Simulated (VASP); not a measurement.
# WSe2 in VASP: single point with r2SCAN+rVV10

Aim: the single point of WSe2 with r2SCAN+rVV10.

Everything below comes from runs of VASP 6.6.1. Logs are shortened: lines on timing, memory, paths and dates and some standing lists are left out, and cuts for length are marked.

## 1. The cell of the first run

The cell holds a slab with vacuum, 3 atoms: a = 3.268 Å, b = 3.268 Å, c = 24.760 Å, α = 90.00°, β = 90.00°, γ = 120.00°.

## 2. Single point, r2SCAN+rVV10

POSCAR reads:

```
WSe2
1.0
    3.2676534584      0.0000000000      0.0000000000
   -1.6338267292      2.8298709058      0.0000000000
    0.0000000000      0.0000000000     24.7600000000
Se W
2 1
Direct
    0.6666666667      0.3333333333      0.3046543747
    0.6666666667      0.3333333333      0.4400347096
    0.3333333333      0.6666666667      0.3723271360
```

INCAR.step1 reads:

```
SYSTEM = WSe2
ALGO     = Normal         ! electronic algorithm
DIPOL    = 0.5 0.5 0.372
EDIFF    = 1E-5           ! SCF threshold, eV
ENCUT    = 440            ! plane-wave cutoff, eV
GGA      = PE             ! functional
GGA_COMPAT= .False.      
IDIPOL   = 3            
ISMEAR   = 0              ! smearing method
LASPH    = .True.         ! aspherical terms in the spheres
LCHARG   = .False.        ! write CHGCAR
LDIPOL   = .True.       
LREAL    = .False.        ! projectors in reciprocal space
LWAVE    = .True.         ! write WAVECAR
NBANDS   = 20             ! bands
NELM     = 120            ! most SCF steps
NELMDL   = -8           
PREC     = Accurate       ! precision mode
SIGMA    = 0.04           ! smearing width, eV
```

INCAR.step2 reads:

```
SYSTEM = WSe2
ALGO     = Normal         ! electronic algorithm
BPARAM   = 11.95        
CPARAM   = 0.0093       
DIPOL    = 0.5 0.5 0.372
EDIFF    = 1E-6           ! SCF threshold, eV
ENCUT    = 440            ! plane-wave cutoff, eV
GGA_COMPAT= .False.      
IDIPOL   = 3            
ISIF     = 2              ! what is computed and relaxed
ISMEAR   = 0              ! smearing method
ISTART   = 1            
IVDW_NL  = 2            
LASPH    = .True.         ! aspherical terms in the spheres
LCHARG   = .False.        ! write CHGCAR
LDIPOL   = .True.       
LMIXTAU  = .True.       
LREAL    = .False.        ! projectors in reciprocal space
LUSE_VDW = .True.       
LWAVE    = .False.        ! write WAVECAR
METAGGA  = R2SCAN         ! meta-GGA
NBANDS   = 20             ! bands
NELM     = 120            ! most SCF steps
PREC     = Accurate       ! precision mode
SIGMA    = 0.04           ! smearing width, eV
```

KPOINTS reads:

```
k-points
0
Gamma
  12 12 1
  0 0 0
```

Potentials or basis: VASP PAW PBE potentials, release 64 (Se, W_sv).

Launch:

```
cat potpaw_PBE.64/Se/POTCAR potpaw_PBE.64/W_sv/POTCAR > POTCAR
cp INCAR.step1 INCAR
mpirun -np 1 vasp_std > vasp.out
cp INCAR.step2 INCAR
mpirun -np 1 vasp_std > vasp.out
```

OUTCAR:

```text
SYSTEM = WSe2
   BPARAM = 11.95
   EDIFF = 1E-6
   ENCUT = 440
   ISIF = 2
   ISMEAR = 0
   ISTART = 1
   IVDW_NL = 2
   LASPH = .True.
   LREAL = .False.
   METAGGA = R2SCAN
   NELM = 120
   PREC = Accurate

 ion  position               nearest neighbor table
   1  0.667  0.333  0.305-   3 2.52   3 2.52   3 2.52
   2  0.667  0.333  0.440-   3 2.52   3 2.52   3 2.52
   3  0.333  0.667  0.372-   1 2.52   1 2.52   1 2.52   2 2.52   2 2.52   2 2.52

  LATTYP: Found a hexagonal cell.
 ALAT       =     3.2676534584
 C/A-ratio  =     7.5773028919

  Lattice vectors:

 A1 = (   3.2676534584,   0.0000000000,   0.0000000000)
 A2 = (  -1.6338267292,   2.8298709058,   0.0000000000)
 A3 = (   0.0000000000,   0.0000000000,  24.7600000000)

Analysis of symmetry for initial positions (statically):
=====================================================================
 Subroutine PRICEL returns:
 Original cell was already a primitive cell.

 Routine SETGRP: Setting up the symmetry group for a
 hexagonal supercell.

 Subroutine GETGRP returns: Found  6 space group operations
 (whereof  6 operations were pure point group operations)
 out of a pool of 24 trial point group operations.

The static configuration has the point symmetry C_3v.

Analysis of symmetry for dynamics (positions and initial velocities):
=====================================================================
 Subroutine PRICEL returns:
 Original cell was already a primitive cell.

 Routine SETGRP: Setting up the symmetry group for a
 hexagonal supercell.

 Subroutine GETGRP returns: Found  6 space group operations
 (whereof  6 operations were pure point group operations)
 out of a pool of 24 trial point group operations.

The dynamic configuration has the point symmetry C_3v.

 Subroutine INISYM returns: Found  6 space group operations
 (whereof  6 operations are pure point group operations),
 and found     1 'primitive' translations

----------------------------------------------------------------------------------------

                                     Primitive cell

  volume of cell :     228.9566

  direct lattice vectors                    reciprocal lattice vectors
     3.267653458  0.000000000  0.000000000     0.306030004  0.176686505  0.000000000
    -1.633826729  2.829870906  0.000000000     0.000000000  0.353373010  0.000000000
     0.000000000  0.000000000 24.760000000     0.000000000  0.000000000  0.040387722

  length of vectors
     3.267653458  3.267653458 24.760000000     0.353373010  0.353373010  0.040387722

  position of ions in fractional coordinates (direct lattice)
     0.666666667  0.333333333  0.304654375
     0.666666667  0.333333333  0.440034710
     0.333333333  0.666666667  0.372327136

  ion indices of the primitive-cell ions
   primitive index   ion index
                 1           1
                 2           2
                 3           3

----------------------------------------------------------------------------------------

 KPOINTS: k-points

Automatic generation of k-mesh.
 Grid dimensions read from file:
 generate k-points for:   12   12    1

 Generating k-lattice:

  Cartesian coordinates                     Fractional coordinates (reciprocal lattice)
     0.025502500  0.014723875  0.000000000     0.083333333 -0.000000000  0.000000000
     0.000000000  0.029447751  0.000000000     0.000000000  0.083333333  0.000000000
     0.000000000  0.000000000  0.040387722     0.000000000  0.000000000  1.000000000

  Length of vectors
     0.029447751  0.029447751  0.040387722

  Shift w.r.t. Gamma in fractional coordinates (k-lattice)
     0.000000000  0.000000000  0.000000000

 Subroutine IBZKPT returns following result:
 ===========================================

 Found     19 irreducible k-points:

 Following reciprocal coordinates:
            Coordinates               Weight
  0.000000  0.000000  0.000000      1.000000
  0.083333  0.000000  0.000000      6.000000
  0.166667  0.000000  0.000000      6.000000
  0.250000 -0.000000  0.000000      6.000000
  0.333333  0.000000  0.000000      6.000000
  0.416667  0.000000  0.000000      6.000000
[... 11 lines left out ...]
  0.333333  0.250000  0.000000     12.000000
  0.333333  0.333333  0.000000      2.000000
   k-points           NKPTS =     19   k-points in BZ     NKDIM =     19   number of bands    NBANDS=     20
   number of dos      NEDOS =    301   number of ions     NIONS =      3
   total plane-waves  NPLWV = 103680
   dimension x,y,z NGX =    24 NGY =   24 NGZ =  180
   dimension x,y,z NGXF=    48 NGYF=   48 NGZF=  360
   ions per type =               2   1
   NGX,Y,Z   is equivalent  to a cutoff of  12.21, 12.21, 12.09 a.u.
   NGXF,Y,Z  is equivalent  to a cutoff of  24.42, 24.42, 24.17 a.u.
 SYSTEM =  WSe2
   PREC   = accura    normal or accurate (medium, high low for compatibility)
   ISTART =      1    job   : 0-new  1-cont  2-samecut
   ICHARG =      0    charge: 1-file 2-atom 10-const
   ISPIN  =      1    spin polarized calculation?
   LNONCOLLINEAR =      F non collinear calculations
   LSORBIT =      F    spin-orbit coupling
   LASPH  =      T    aspherical Exc in radial PAW
   ENCUT  =  440.0 eV  32.34 Ry    5.69 a.u.   5.59  5.59 42.35*2*pi/ulx,y,z
   NELM   =    120;   NELMIN=  2; NELMDL=  0     # of ELM steps
   EDIFF  = 0.1E-05   stopping-criterion for ELM
   LREAL  =      F    real-space projection
[... 7 lines left out ...]
   TEBEG  =    0.0;   TEEND  =   0.0 temperature during run
   PSTRESS=    0.0 pullay stress
   NELECT =      26.0000    total number of electrons
   NUPDOWN=      -1.0000    fix difference up-down
   EMIN   =  10.00;   EMAX   =-10.00  energy-range for DOS
   EFERMI =   0.00;   METHOD = LEGACY
   ISMEAR =     0;   SIGMA  =   0.04  broadening in eV -4-tet -1-fermi 0-gaus
   EFERMI_NEDOS =   21; number of points for ismear=-14 and -15
   IALGO  =     38    algorithm
   IMIX   =      4    mixing-type and parameters
     AMIX     =   0.40;   BMIX     =  1.00
     AMIX_MAG =   1.60;   BMIX_MAG =  1.00
  volume/ion in A,a.u.               =      76.32       515.03
  Fermi-wavevector in a.u.,A,eV,Ry     =   0.792772  1.498121  8.551087  0.628487
  Thomas-Fermi vector in A             =   1.898576
   LORBIT       =      0    0 simple, 1 ext, 2 COOP (PROOUT), +10 PAW based schemes
   METAGGA = R2SCAN    functional components
   LHFCALC =     F    Hartree Fock is set to
   AEXX    =    0.0000 exact exchange contribution
   IVDW_NL    =     2    kernel type
   BPARAM     =11.9500
   IVDW    =     0    specifies the selected vdW correction
   LEPSILON=     F    determine dielectric tensor
   LRPA    =     F    only Hartree local field effects (RPA)
 non-spin polarized calculation
 Gauss-broadening in eV      SIGMA  =   0.04
  energy-cutoff  :      440.00
  volume of cell :      228.96
 maximum number of plane-waves:      4861
 NGX is ok and might be reduce to    24
   NGX = 11   NGY = 11   NGZ = 85

 number of electron      26.0000001 magnetization

 dipolmoment           0.000000      0.000000     -0.000037 electrons x Angstroem

 Free energy of the ion-electron system (eV)
  ---------------------------------------------------
  ext. energy  EPLUGINS =         0.00000000
  ---------------------------------------------------
  free energy    TOTEN  =       -81.05248696 eV

  energy without entropy =      -81.05248696  energy(sigma->0) =      -81.05248696

 E-fermi :  -2.1891     XC(G=0):  -3.3212

 val. band max:       -2.3635467386   @ k =   0.3333   0.3333   0.0000
 cond. band min:      -0.5346646265   @ k =   0.1667   0.1667   0.0000
 fundamental gap:      1.8288821120
 Fermi energy:        -2.1890811206

 k-point     1 :       0.0000    0.0000    0.0000
  band No.  band energies     occupation
      1     -78.3031      2.00000
      2     -41.9175      2.00000
      3     -41.7656      2.00000
      4     -41.7656      2.00000
      5     -17.9064      2.00000
      6     -16.5499      2.00000
[... 12 lines left out ...]
     19       2.8767      0.00000
     20       3.1508      0.00000

 k-point     2 :       0.0833    0.0000    0.0000
  band No.  band energies     occupation
      1     -78.3022      2.00000
      2     -41.9139      2.00000
      3     -41.7840      2.00000
      4     -41.7699      2.00000
      5     -17.7932      2.00000
      6     -16.4933      2.00000
[... 12 lines left out ...]
     19       3.0155      0.00000
     20       3.3390      0.00000

 k-point     3 :       0.1667    0.0000    0.0000
  band No.  band energies     occupation
      1     -78.2998      2.00000
      2     -41.9041      2.00000
      3     -41.8339      2.00000
      4     -41.7816      2.00000
      5     -17.4686      2.00000
      6     -16.3311      2.00000
[... 12 lines left out ...]
     19       3.4150      0.00000
     20       3.7618      0.00000

 k-point     4 :       0.2500   -0.0000    0.0000
  band No.  band energies     occupation
      1     -78.2965      2.00000
      2     -41.9013      2.00000
      3     -41.8908      2.00000
      4     -41.7975      2.00000
      5     -16.9793      2.00000
      6     -16.0893      2.00000
[... 12 lines left out ...]
     19       4.0436      0.00000
     20       4.3725      0.00000

 k-point     5 :       0.3333    0.0000    0.0000
  band No.  band energies     occupation
      1     -78.2932      2.00000
      2     -41.9680      2.00000
      3     -41.8773      2.00000
      4     -41.8133      2.00000
      5     -16.4146      2.00000
      6     -15.8177      2.00000
[... 12 lines left out ...]
     19       4.7415      0.00000
     20       4.7921      0.00000
[... 238 lines left out ...]
      6     -15.4185      2.00000
[... 12 lines left out ...]
     19       6.1360      0.00000
     20       6.5031      0.00000

 k-point    17 :       0.2500    0.2500    0.0000
  band No.  band energies     occupation
      1     -78.2899      2.00000
      2     -41.9844      2.00000
      3     -41.8799      2.00000
      4     -41.8639      2.00000
      5     -15.7701      2.00000
      6     -15.4979      2.00000
[... 12 lines left out ...]
     19       5.5329      0.00000
     20       6.0046      0.00000

 k-point    18 :       0.3333    0.2500    0.0000
  band No.  band energies     occupation
      1     -78.2887      2.00000
      2     -41.9876      2.00000
      3     -41.9069      2.00000
      4     -41.8590      2.00000
      5     -15.4988      2.00000
      6     -15.3661      2.00000
[... 12 lines left out ...]
     19       5.1999      0.00000
     20       6.6378      0.00000

 k-point    19 :       0.3333    0.3333    0.0000
  band No.  band energies     occupation
      1     -78.2882      2.00000
      2     -41.9662      2.00000
      3     -41.9395      2.00000
      4     -41.8572      2.00000
      5     -15.4008      2.00000
      6     -15.3142      2.00000
[... 12 lines left out ...]
     19       4.5225      0.00000
     20       6.9071      0.00000

------------------------ aborting loop because EDIFF is reached ----------------------------------------

 vacuum level on the upper side and lower side of the slab       (xc-potential included)         0.028         0.027

  FORCE on cell =-STRESS in cart. coord.  units (eV):
  Direction    XX          YY          ZZ          XY          YZ          ZX
  --------------------------------------------------------------------------------------
  -------------------------------------------------------------------------------------
  Total        1.1556732      1.1556732      0.2516668     -0.0000000      0.0000000      0.0000000
  in kB        8.0870919      8.0870919      1.7610969     -0.0000000      0.0000000      0.0000000
  external PRESSURE =       5.9784269 kB  Pullay stress =       0.0000000 kB

 VOLUME and BASIS-vectors are now :
 -----------------------------------------------------------------------------
  energy-cutoff  :      440.00
  volume of cell :      228.96
      direct lattice vectors                 reciprocal lattice vectors
     3.267653458  0.000000000  0.000000000     0.306030004  0.176686505  0.000000000
    -1.633826729  2.829870906  0.000000000     0.000000000  0.353373010  0.000000000
     0.000000000  0.000000000 24.760000000     0.000000000  0.000000000  0.040387722

 POSITION                                       TOTAL-FORCE (eV/Angst)
 -----------------------------------------------------------------------------------
      1.63383      0.94329      7.54324         0.000000      0.000000     -0.088680
      1.63383      0.94329     10.89526        -0.000000     -0.000000      0.075431
     -0.00000      1.88658      9.21882        -0.000000      0.000000      0.013250
 -----------------------------------------------------------------------------------
    total drift:                               -0.000000      0.000000     -0.000141

  FREE ENERGIE OF THE ION-ELECTRON SYSTEM (eV)
  ---------------------------------------------------
  free  energy   TOTEN  =       -81.0524869557 eV

  energy  without entropy=      -81.0524869557  energy(sigma->0) =      -81.05248696

 vacuum level on the upper side and lower side of the slab         2.974         2.971
```

Run time: 9.8 min. Hardware: 1 thread of Intel Xeon 8259CL, shared host; peak memory 0.74 GiB.

What came out:

| Item | Value |
| --- | --- |
| Free energy | -81.0525 eV |
| Largest force | 0.089 eV/Å |
| Band gap on the k mesh | 1.83 eV |

Forces in eV/Å, atoms in the order of the input:
```
Se   0.000  0.000 -0.089
Se   0.000  0.000  0.075
W    0.000  0.000  0.013
```

Levels at points of the mesh, in eV from the valence-band top:
```csv
k point,band 9,band 10,band 11,band 12,band 13,band 14,band 15,band 16,band 17,band 18
"(0.00, 0.00, 0.00)",-2.46,-2.42,-1.26,-1.26,-0.43,3.22,3.22,3.37,3.37,4.89
"(0.50, 0.00, 0.00)",-4.44,-3.16,-2.36,-1.09,-0.97,2.69,3.02,4.09,4.72,4.89
```

Caveat: the PAW data sets were made with another functional, which shifts forces and pressure a little; spin-orbit coupling is left out, which moves the levels of the heavy elements.
